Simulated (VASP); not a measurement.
A run of VASP 6.6.1 is set up as follows.

The input INCAR:

```
SYSTEM = GaBiSe4
PREC = Accurate
ENCUT = 520
EDIFF = 1E-7
ISMEAR = 0
SIGMA = 0.1
LREAL = .FALSE.
LASPH = .TRUE.
NELM = 80
ALGO = Normal
ISIF = 2
LWAVE = .FALSE.
LCHARG = .TRUE.
GGA = PE
LELF = .TRUE.
LVHAR = .TRUE.
NBANDS = 35
```

File KPOINTS:

```
regular mesh
0
G
  4 4 4
  0 0 0
```

File POSCAR:

```
GaBiSe4
1.0
    5.6504220050      0.0000000000      0.0000000000
    0.0000000000      5.6504220050      0.0000000000
    0.0000000000      0.0000000000      5.6941536707
Ga Bi Se
1 1 4
Direct
    0.0000000000      0.0000000000      0.0000000000
    0.5000000000      0.5000000000      0.5000000000
    0.0000000000      0.5000000000      0.5000000000
    0.5000000000      0.0000000000      0.5000000000
    0.0000000000      0.0000000000      0.5000000000
    0.5000000000      0.5000000000      0.0000000000
```

Potentials or basis: VASP PAW PBE potentials, release 64 (Ga_d, Bi_d, Se).

Launch:

```bash
$ cat potpaw_PBE.64/Ga_d/POTCAR potpaw_PBE.64/Bi_d/POTCAR potpaw_PBE.64/Se/POTCAR > POTCAR
$ mpirun -np 1 vasp_std > vasp.out
```

Estimate the band gap on the k mesh.

zero (bands 26 and 27 overlap by 1.84 eV).

What does it give for the pressure?

0.0 GPa.

Stress tensor (GPa, compression positive):
```
 0.10  0.00  0.00
 0.00  0.10  0.00
 0.00  0.00 -0.22
```

Caveat: spin-orbit coupling is left out, which moves the levels of the heavy elements.

Cost: the PBE single point behind this (6 atoms in its input) took 59 s of wall time on one MPI rank of AMD EPYC 9R45 (Zen 5). The host was shared with other jobs.
